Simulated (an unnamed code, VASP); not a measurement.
**Two plane-wave programs on BaTiO3**

```
Ba Ti O
1.0
     3.98410    0.00000    0.00000
     0.00000    2.83705    2.90272
     0.00000   -2.83705    2.90272
Ba Ti O
1 1 3
Direct
  0.00000 0.00948 0.00948
  0.50000 0.52458 0.52458
  0.00000 0.48954 0.48954
  0.50000 0.49193 0.98068
  0.50000 0.98068 0.49193
```

Change from the starting cell: z stretched by +2 %, ions relaxed.

Alike in both runs: functional PBE; k mesh 8 × 8 × 8; occupations fermi-dirac, width 0.02 eV; no spin polarisation.

The unnamed code relaxed the structure, and its values are those at the end. VASP's run is a single point on that final structure, the one shown.

|  | VASP | unnamed code |
| --- | --- | --- |
| version | VASP 6.6.1 | unnamed code |
| potentials or method | VASP PAW PBE potentials, release 64 (Ba_sv, Ti_sv, O_h) | plane-wave PAW, scalar-relativistic |
| plane-wave cutoff (eV) | 1340 | 420 |
| valence electrons in the cell | 40 | 40 |

```csv
,VASP,unnamed code,unnamed code less VASP
gap on the k mesh at the Fermi level (eV),2.24,2.28,+0.040
pressure (GPa),3.4,2.0,-1.49
rms of the force components (eV/Å),0.021,0.001,-0.0208
```

The functional is the same, so the differences come from potentials, cutoffs and numerics. The unnamed code's warnings: stress scf threshold loose.

Spin-orbit coupling is off throughout.

Cost of the runs:

- unnamed code: 59 s of wall time on 1 thread of an Intel Xeon Platinum 8488C (Sapphire Rapids), started by `dft run input.yaml --threads 1 --pin off --max-ram 3072MiB --backend cpu --events-out ev --progress --plain --runs-dir out`.

Each run was timed once on a host shared with other jobs, which can slow it. The unnamed code's time covers its whole relaxation, of 6 steps. The unnamed code was a development build.
